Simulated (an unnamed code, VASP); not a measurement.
## Two plane-wave programs on Si4S

```xyz
10
Lattice="3.0272 -4.6967 0.0000 3.0272 4.6967 0.0000 0.0000 0.0000 5.9743" Properties=species:S:1:pos:R:3 pbc="T T T"
Si    1.5080    0.0000    2.9872
Si    4.5465    0.0000    2.9872
Si    3.0272   -3.4917    4.4807
Si    3.0272   -1.1932    4.4807
Si    1.5080    0.0000    0.0000
Si    4.5465    0.0000    0.0000
Si    3.0272    1.1932    1.4936
Si    3.0272    3.4917    1.4936
S     3.0272    2.3705    4.4807
S     3.0272   -2.3705    1.4936
```

Change from the starting cell: species swapped into the LaZn4 type (Cmcm, No. 63).

Alike in both runs: functional PBE; k mesh 3 × 3 × 3; occupations gaussian, width 0.2 eV; no spin polarisation.

The unnamed code relaxed the structure, and its values are those at the end. VASP's run is a single point on that final structure, the one shown.

|  | VASP | unnamed code |
| --- | --- | --- |
| version | VASP 6.6.1 | unnamed code |
| potentials or method | VASP PAW PBE potentials, release 64 (Si, S) | scalar-relativistic, plane waves, PAW |
| plane-wave cutoff (eV) | 500 | 420 |
| valence electrons in the cell | 44 | 44 |

|  | VASP | unnamed code | unnamed code less VASP |
| --- | --- | --- | --- |
| gap on the k mesh at the Fermi level (eV) | none | none | - |
| pressure (GPa) | -0.2 | -0.1 | +0.10 |

A gap of «none» marks a metal or a gap that the smearing closes. With one functional, cell and mesh, what is left measures potentials, basis and numerics.

The k mesh is coarse, so the values compare programs but aren't converged.

Cost of the runs:

- unnamed code: 21 s of wall time on 1 thread of an Intel Xeon at 2.7 GHz, started by `dft run input.yaml --threads 1 --pin off --max-ram 2560MiB --backend cpu --events-out ev --progress --plain --runs-dir out`.

Each run was timed once on a host shared with other jobs, which can slow it. The unnamed code's time covers its whole relaxation, of 6 steps. The unnamed code was a development build.
